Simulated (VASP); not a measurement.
# HC4 in VASP: single point with r2SCAN

Aim: the single point of HC4 with r2SCAN.

Program: VASP 6.6.1. These are calculated values, not measurements. Logs are shortened: lines on timing, memory, paths and dates and some standing lists are left out, and cuts for length are marked.

## 1. The cell of the first run

The cell holds a slab with vacuum, 20 atoms: a = 5.035 Å, b = 2.518 Å, c = 19.733 Å, α = 90.00°, β = 90.00°, γ = 90.00°.

## 2. Single point, r2SCAN

POSCAR

```
HC4
1.0
    5.0350011261      0.0000000000      0.0000000000
    0.0000000000      2.5175005631      0.0000000000
    0.0000000000      0.0000000000     19.7329018234
C H
16 4
Direct
    0.5000000000      0.5000000000      0.2357689632
    0.0000000000      0.5000000000      0.2357689632
    0.5000000000      0.0000000000      0.2808748918
    0.0000000000      0.0000000000      0.2808748918
    0.7500000000      0.0000000000      0.3259808203
    0.2500000000      0.0000000000      0.3259808203
    0.7500000000      0.5000000000      0.3710867489
    0.2500000000      0.5000000000      0.3710867489
   -0.0000219322      0.5000000000      0.4254019066
    0.4999979319      0.5000000000      0.4190609379
   -0.0000154613      0.0000000000      0.4773278304
    0.4999854733      0.0000000000      0.4656868350
    0.2703995392      0.0000000000      0.5231117064
    0.7295568043      0.0000000000      0.5231156189
    0.3610609246      0.5000000000      0.5643563376
    0.6388793124      0.5000000000      0.5643563376
    0.6429144453      0.5000000000      0.1982508924
    0.3570855547      0.5000000000      0.1982508924
    0.1423584706      0.5000000000      0.1980631397
   -0.1423584706      0.5000000000      0.1980631397
```

INCAR.step1

```
PREC = Accurate
ENCUT = 520
ISMEAR = 0
SIGMA = 0.05
LREAL = Auto
LASPH = T
NELM = 60
LDIPOL = T
IDIPOL = 3
DIPOL = 0.5 0.5 0.359
NBANDS = 50
GGA = PE
ALGO = Normal
EDIFF = 1E-4
LWAVE = T
LCHARG = F
```

INCAR.step2

```
PREC = Accurate
ENCUT = 520
EDIFF = 1E-6
ISMEAR = 0
SIGMA = 0.05
LREAL = Auto
LASPH = T
NELM = 60
ALGO = Normal
ISIF = 2
LWAVE = F
LCHARG = F
LDIPOL = T
IDIPOL = 3
DIPOL = 0.5 0.5 0.359
METAGGA = R2SCAN
LMIXTAU = T
NBANDS = 50
ISTART = 1
```

KPOINTS

```
regular mesh
0
Gamma
  5 10 1
```

Potentials or basis: VASP PAW PBE potentials, release 64 (C, H).

Command:

```
cat potpaw_PBE.64/C/POTCAR potpaw_PBE.64/H/POTCAR > POTCAR
cp INCAR.step1 INCAR
mpirun -np 1 vasp_std > vasp.out
cp INCAR.step2 INCAR
mpirun -np 1 vasp_std > vasp.out
```

OUTCAR:

```text
PREC = Accurate
   ENCUT = 520
   EDIFF = 1E-6
   ISMEAR = 0
   LREAL = Auto
   LASPH = T
   NELM = 60
   ISIF = 2
   METAGGA = R2SCAN
   ISTART = 1

 ion  position               nearest neighbor table
   1  0.500  0.500  0.236-  17 1.03  18 1.03   3 1.54   3 1.54
   2  0.000  0.500  0.236-  19 1.03  20 1.03   4 1.54   4 1.54
   3  0.500  0.000  0.281-   5 1.54   6 1.54   1 1.54   1 1.54
   4  0.000  0.000  0.281-   5 1.54   6 1.54   2 1.54   2 1.54
   5  0.750  0.000  0.326-   3 1.54   4 1.54   7 1.54   7 1.54
   6  0.250  0.000  0.326-   3 1.54   4 1.54   8 1.54   8 1.54
   7  0.750  0.500  0.371-   5 1.54   5 1.54  10 1.58   9 1.65
   8  0.250  0.500  0.371-   6 1.54   6 1.54  10 1.57   9 1.65
   9  1.000  0.500  0.425-  11 1.62  11 1.62   7 1.65   8 1.65
  10  0.500  0.500  0.419-  12 1.56  12 1.56   8 1.57   7 1.58
  11  1.000  0.000  0.477-   9 1.62   9 1.62  13 1.63  14 1.63
  12  0.500  0.000  0.466-  10 1.56  10 1.56  13 1.62  14 1.62
  13  0.270  0.000  0.523-  15 1.57  15 1.57  12 1.62  11 1.63
  14  0.730  0.000  0.523-  16 1.57  16 1.57  12 1.62  11 1.63
  15  0.361  0.500  0.564-  16 1.40  13 1.57  13 1.57
  16  0.639  0.500  0.564-  15 1.40  14 1.57  14 1.57
  17  0.643  0.500  0.198-   1 1.03
  18  0.357  0.500  0.198-   1 1.03
  19  0.142  0.500  0.198-   2 1.03
  20  0.858  0.500  0.198-   2 1.03

  LATTYP: Found a simple orthorhombic cell.
 ALAT       =     2.5175005631
 B/A-ratio  =     2.0000000000
 C/A-ratio  =     7.8382909274

  Lattice vectors:

 A1 = (   0.0000000000,  -2.5175005631,   0.0000000000)
 A2 = (   5.0350011261,   0.0000000000,   0.0000000000)
 A3 = (   0.0000000000,   0.0000000000,  19.7329018234)

Analysis of symmetry for initial positions (statically):
=====================================================================
 Subroutine PRICEL returns:
 Original cell was already a primitive cell.

 Routine SETGRP: Setting up the symmetry group for a
 simple orthorhombic supercell.

 Subroutine GETGRP returns: Found  2 space group operations
 (whereof  2 operations were pure point group operations)
 out of a pool of  8 trial point group operations.

The static configuration has the point symmetry C_1h.

Analysis of symmetry for dynamics (positions and initial velocities):
=====================================================================
 Subroutine PRICEL returns:
 Original cell was already a primitive cell.

 Routine SETGRP: Setting up the symmetry group for a
 simple orthorhombic supercell.

 Subroutine GETGRP returns: Found  2 space group operations
 (whereof  2 operations were pure point group operations)
[... 145 lines left out ...]
   EFERMI =   0.00;   METHOD = LEGACY
   ISMEAR =     0;   SIGMA  =   0.05  broadening in eV -4-tet -1-fermi 0-gaus
   EFERMI_NEDOS =   21; number of points for ismear=-14 and -15
   IALGO  =     38    algorithm
   IMIX   =      4    mixing-type and parameters
     AMIX     =   0.40;   BMIX     =  1.00
     AMIX_MAG =   1.60;   BMIX_MAG =  1.00
  volume/ion in A,a.u.               =      12.51        84.40
  Fermi-wavevector in a.u.,A,eV,Ry     =   1.060534  2.004118 15.302901  1.124732
  Thomas-Fermi vector in A             =   2.195918
   LORBIT       =      0    0 simple, 1 ext, 2 COOP (PROOUT), +10 PAW based schemes
   METAGGA = R2SCAN    functional components
   LHFCALC =     F    Hartree Fock is set to
   AEXX    =    0.0000 exact exchange contribution
   IVDW    =     0    specifies the selected vdW correction
   LEPSILON=     F    determine dielectric tensor
   LRPA    =     F    only Hartree local field effects (RPA)
 non-spin polarized calculation
 Gauss-broadening in eV      SIGMA  =   0.05
  energy-cutoff  :      520.00
  volume of cell :      250.13
 maximum number of plane-waves:      6791
 NGX is ok and might be reduce to    40

 number of electron      68.0000009 magnetization

 dipolmoment           0.000000      0.000000      0.281681 electrons x Angstroem

 Free energy of the ion-electron system (eV)
  ---------------------------------------------------
  ext. energy  EPLUGINS =         0.00000000
  ---------------------------------------------------
  free energy    TOTEN  =      -162.08034846 eV

  energy without entropy =     -162.08034846  energy(sigma->0) =     -162.08034846

 E-fermi :   1.7449     XC(G=0):  -6.4733

 val. band max:        1.5064577462   @ k =   0.0000   0.0000   0.0000
 cond. band min:       2.5237120712   @ k =   0.4000   0.5000   0.0000
 fundamental gap:      1.0172543250
 Fermi energy:         1.7448646723

 k-point     1 :       0.0000    0.0000    0.0000
  band No.  band energies     occupation
      1     -20.5043      2.00000
      2     -19.2822      2.00000
      3     -17.6205      2.00000
      4     -16.0708      2.00000
      5     -16.0365      2.00000
      6     -15.4382      2.00000
[... 871 lines left out ...]
     45       9.1433      0.00000
     46       9.2272      0.00000
 [bands above 46 left out]

------------------------ aborting loop because EDIFF is reached ----------------------------------------

 vacuum level on the upper side and lower side of the slab       (xc-potential included)         1.902        -2.034

  FORCE on cell =-STRESS in cart. coord.  units (eV):
  Direction    XX          YY          ZZ          XY          YZ          ZX
  --------------------------------------------------------------------------------------
  -------------------------------------------------------------------------------------
  Total       25.8542754      1.9289338    -33.4355473      0.0000000      0.0000000      0.0048995
  in kB      165.6085859     12.3557125   -214.1701374      0.0000000      0.0000000      0.0313837
  external PRESSURE =     -12.0686130 kB  Pullay stress =       0.0000000 kB

 VOLUME and BASIS-vectors are now :
 -----------------------------------------------------------------------------
  energy-cutoff  :      520.00
  volume of cell :      250.13
      direct lattice vectors                 reciprocal lattice vectors
     5.035001126  0.000000000  0.000000000     0.198609687  0.000000000  0.000000000
     0.000000000  2.517500563  0.000000000     0.000000000  0.397219375  0.000000000
     0.000000000  0.000000000 19.732901823     0.000000000  0.000000000  0.050676784

 POSITION                                       TOTAL-FORCE (eV/Angst)
 -----------------------------------------------------------------------------------
      2.51750      1.25875      4.65241        -0.000026      0.000000      1.909402
      0.00000      1.25875      4.65241        -0.000057      0.000000      1.831542
      2.51750      0.00000      5.54248         0.000026      0.000000     -1.598606
      0.00000      0.00000      5.54248         0.000005      0.000000     -1.704607
      3.77625      0.00000      6.43255         0.465691      0.000000      0.731065
      1.25875      0.00000      6.43255        -0.465879      0.000000      0.731253
[... 12 lines left out ...]
      0.71678      1.25875      3.90836         0.061207      0.000000     -0.056293
      4.31823      1.25875      3.90836        -0.061223      0.000000     -0.056290
 -----------------------------------------------------------------------------------
    total drift:                                0.000328      0.000000      0.009227

  FREE ENERGIE OF THE ION-ELECTRON SYSTEM (eV)
  ---------------------------------------------------
  free  energy   TOTEN  =      -162.0803484564 eV

  energy  without entropy=     -162.0803484564  energy(sigma->0) =     -162.08034846

 vacuum level on the upper side and lower side of the slab         7.341         3.284
```

OUTCAR.step1:

```text
PREC = Accurate
   ENCUT = 520
   ISMEAR = 0
   LREAL = Auto
   LASPH = T
   NELM = 60
   GGA = PE
   EDIFF = 1E-4

 ion  position               nearest neighbor table
[... 1171 lines left out ...]
      0.71678      1.25875      3.90836         0.169116      0.000000     -0.292473
      4.31823      1.25875      3.90836        -0.169080      0.000000     -0.292461
 -----------------------------------------------------------------------------------
    total drift:                               -0.000294      0.000000     -0.002516

  FREE ENERGIE OF THE ION-ELECTRON SYSTEM (eV)
  ---------------------------------------------------
  free  energy   TOTEN  =      -150.5620116540 eV

  energy  without entropy=     -150.5620116539  energy(sigma->0) =     -150.56201165

 vacuum level on the upper side and lower side of the slab         6.494         2.070
```

Wall time 11 min (1 thread of AMD EPYC 9R45 (Zen 5), shared host); peak memory 0.39 GiB.

Results:

| Property | Result |
| --- | --- |
| Free energy | -162.0803 eV |
| Largest force | 3.741 eV/Å |
| Band gap on the k mesh | 1.02 eV (least direct gap 1.55 eV) |

Forces on the atoms (eV/Å):
```
C    0.000  0.000  1.909
C    0.000  0.000  1.832
C    0.000  0.000 -1.599
C    0.000  0.000 -1.705
C    0.466  0.000  0.731
C   -0.466  0.000  0.731
C    0.191  0.000  2.922
C   -0.193  0.000  2.922
C    0.002  0.000 -0.010
C   -0.001  0.000  0.003
C   -0.001  0.000  0.009
C    0.000  0.000 -0.013
C   -0.038  0.000 -0.012
C    0.040  0.000 -0.015
C   -0.084  0.000 -3.740
C    0.084  0.000 -3.739
H    0.056  0.000 -0.058
H   -0.056  0.000 -0.058
H    0.061  0.000 -0.056
H   -0.061  0.000 -0.056
```

Caveat: the PAW data sets were made with another functional, which shifts forces and pressure a little.
